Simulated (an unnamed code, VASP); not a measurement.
RePd2 in VASP and in the unnamed code

```
CELL_PARAMETERS angstrom
5.50950 0.00000 0.00000
0.00000 5.50950 0.00000
0.00000 0.00000 4.08682
ATOMIC_POSITIONS crystal
Re 0.00000 0.00000 0.00000
Re 0.50000 0.50000 0.50000
Pd 0.30863 0.30863 0.00000
Pd 0.19137 0.80863 0.50000
Pd 0.69137 0.69137 0.00000
Pd 0.80863 0.19137 0.50000
```

Alike in both runs: functional PBE; k mesh 4 × 4 × 6; occupations gaussian, width 0.1 eV; no spin polarisation.

The unnamed code relaxed the structure, and its values are those at the end. VASP's run is a single point on that final structure, the one shown.

```csv
,VASP,unnamed code
version,VASP 6.6.1,unnamed code
potentials or method,"VASP PAW PBE potentials, release 64 (Re, Pd)","scalar-relativistic, plane waves, PAW"
plane-wave cutoff (eV),520,420
valence electrons in the cell,54,102
```

The unnamed code gave:

- gap on the k mesh at the Fermi level (eV): none
- pressure (GPa): 0.0
- rms of the force components (eV/Å): 0.003

Q: Estimate VASP's values.

A: gap on the k mesh at the Fermi level (eV): none; pressure (GPa): -0.8; rms of the force components (eV/Å): 0.004.

A gap of «none» marks a metal or a gap that the smearing closes. VASP's potentials hold 54 valence electrons a cell and the unnamed code's 102, so a difference there can come from the potentials and not from the codes.

Neither program's run includes spin-orbit coupling.

Time and hardware:

|  | VASP | unnamed code |
| --- | --- | --- |
| wall time | not given | 120 s |
| run on | 1 core | 1 thread |
| processor | Intel Xeon Platinum 8259CL (Skylake/Cascade Lake) | Intel Xeon Platinum 8259CL (Skylake/Cascade Lake) |
| launch command | `mpirun -np 1 vasp_std > vasp.out` | `dft run input.yaml --threads 1 --pin off --max-ram 2560MiB --backend cpu --events-out ev --progress --plain --runs-dir out` |

Each time is that of a single run on a shared host, so it is rough. The unnamed code's time covers its whole relaxation, of 11 steps. The unnamed code was a development build.
